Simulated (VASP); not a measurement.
Here is a VASP 6.6.1 calculation.

Contents of INCAR:

```
  PREC = Accurate
  ENCUT = 600
  EDIFF = 1E-6
  ISMEAR = 0
  SIGMA = 0.1
  LREAL = False
  LASPH = True
  NELM = 200
  ALGO = Normal
  ISIF = 2
  LWAVE = False
  LCHARG = False
  ISPIN = 2
  MAGMOM = 0 0 0 0 0
  LORBIT = 11
  GGA = PE
  IVDW = 12
  NBANDS = 25
  GGA_COMPAT = False
```

The input KPOINTS:

```
regular mesh
0
Gamma
  8 8 8
```

The input POSCAR:

```
MgTe4
1.0
    5.7615038231      0.0000000000      0.0000000000
    0.0000000000      5.7615038231      0.0000000000
    0.0000000000      0.0000000000      5.7615038231
Mg Te
1 4
Direct
    0.0000000000      0.0000000000      0.0000000000
    0.5000000000      0.5000000000      0.5000000000
    0.0000000000      0.5000000000      0.5000000000
    0.5000000000      0.0000000000      0.5000000000
    0.5000000000      0.5000000000      0.0000000000
```

Potentials or basis: VASP PAW PBE potentials, release 64 (Mg, Te).

Run with:

```sh
$ cat potpaw_PBE.64/Mg/POTCAR potpaw_PBE.64/Te/POTCAR > POTCAR
$ mpirun -np 1 vasp_std > vasp.out
```

Task: Estimate the net moment.

Result: 0.00 μB per cell.

Task: Predict the dispersion energy per atom.

Result: -0.385 eV.

Task: Estimate the band gap on the k mesh.

Result: Zero (filled and empty bands overlap).

Caveat: three body term missing; spin-orbit coupling is left out, which moves the levels of the heavy elements.

The PBE+D3(BJ) single point behind this (5 atoms in its input) needed 6.9 min of wall time on one MPI rank of virtual AMD Turin. The host was shared with other jobs, which can slow a run.
